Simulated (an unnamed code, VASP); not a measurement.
Two plane-wave programs on Cs2BaP2

```
Cs Ba P
1.0
     5.37242    0.00000    0.00000
    -2.68621    4.65265    0.00000
     0.00000    0.00000    8.30065
Cs Ba P
2 1 2
Direct
  0.33333 0.66667 0.33740
  0.66667 0.33333 0.66260
  0.00000 0.00000 0.00000
  0.33333 0.66667 0.84834
  0.66667 0.33333 0.15166
```

Alike in both runs: functional PBE; k mesh 6 × 6 × 2; occupations gaussian, width 0.1 eV; no spin polarisation.

The unnamed code relaxed the structure, and its values are those at the end. VASP's run is a single point on that final structure, the one shown.

|  | VASP | unnamed code |
| --- | --- | --- |
| version | VASP 6.6.1 | unnamed code |
| potentials or method | VASP PAW PBE potentials, release 64 (Cs_sv, Ba_sv, P) | scalar-relativistic, plane waves, PAW |
| plane-wave cutoff (eV) | 520 | 420 |
| valence electrons in the cell | 38 | 38 |

|  | VASP | unnamed code | unnamed code less VASP |
| --- | --- | --- | --- |
| gap on the k mesh at the Fermi level (eV) | none | none | - |
| pressure (GPa) | 0.3 | 0.1 | -0.20 |
| rms of the force components (eV/Å) | 0.014 | 0.015 | +0.0012 |

A gap of «none» marks a metal or a gap that the smearing closes.

The k mesh is coarse, so the values compare programs but aren't converged. Spin-orbit coupling is off throughout.

Time and hardware:

|  | unnamed code | VASP |
| --- | --- | --- |
| wall time | 33 s | not given |
| run on | 1 thread | 1 core |
| processor | Arm Neoverse V2 | Intel Xeon Platinum 8488C (Sapphire Rapids) |
| launch command | `dft run input.yaml --threads 1 --pin off --max-ram 2560MiB --backend cpu --events-out ev --progress --plain --runs-dir out` | `mpirun -np 1 vasp_std > vasp.out` |

Each run was timed once on a host shared with other jobs, which can slow it. The unnamed code's time covers its whole relaxation, of 6 steps. The unnamed code was a development build.
